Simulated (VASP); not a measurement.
The system is B2C.

```xyz
3
Lattice="2.7216 0.0000 0.0000 -1.3608 2.3570 0.0000 0.0000 0.0000 4.3675" Properties=species:S:1:pos:R:3 pbc="T T T"
B     0.0000    1.5713    1.1011
B     1.3608    0.7857    3.2663
C     0.0000    0.0000    2.1837
```

The cell was generated, and may not be a known phase.

| Property | Result |
| --- | --- |
| Program | VASP 6.6.1 |
| Task | relaxation of cell and atoms |
| Functional | PBE |
| Potentials or basis | VASP PAW PBE potentials, release 64 (B, C) |
| Cutoff | 600 eV |
| k mesh | 8 × 8 × 5 |
| Occupations | gaussian, width 0.2 eV |
| Spin | no spin polarisation |

At the start: pressure -45.1 GPa; volume 9.34 Å³/atom.

Problem. Where does the relaxation end?

Solution. Over 9 steps the energy falls by 906.3 meV/atom and the volume is 6.26 Å³/atom (-33.0 %); space group P-3m1 (No. 164, to 0.1 Å) before and after.

Step by step:
```tsv
step	energy change (eV)	largest force (eV/Å)	pressure (GPa)	volume (Å³)
1	0.0000	2.7476	-45.09	28.02
2	-2.3822	2.2805	24.19	18.48
3	-2.4508	1.0431	5.61	19.58
4	-2.6490	0.9944	-5.68	19.40
5	-2.6593	1.0241	-4.17	19.44
6	-2.7155	0.1441	-3.65	18.98
7	-2.7157	0.0840	-3.71	19.00
8	-2.7170	0.0489	2.86	18.61
9	-2.7188	0.0097	-0.04	18.78
```

Final structure:
```
B C
1.0
     2.57736    0.00000    0.00000
    -1.28868    2.23206    0.00000
     0.00000    0.00000    3.26386
B C
2 1
Direct
  0.33333 0.66667 0.25403
  0.66667 0.33333 0.74597
  0.00000 0.00000 0.50000
```

Caveat: the volume moved by over 15 % at a fixed basis, so the end points are rough.

Timing: the PBE cell relaxation behind this (3 atoms in its input) took 52 s on one MPI rank of Intel Xeon 8481C. Launch command: `mpirun -np 1 vasp_std > vasp.out`. The host was shared with other jobs, which can slow a run.
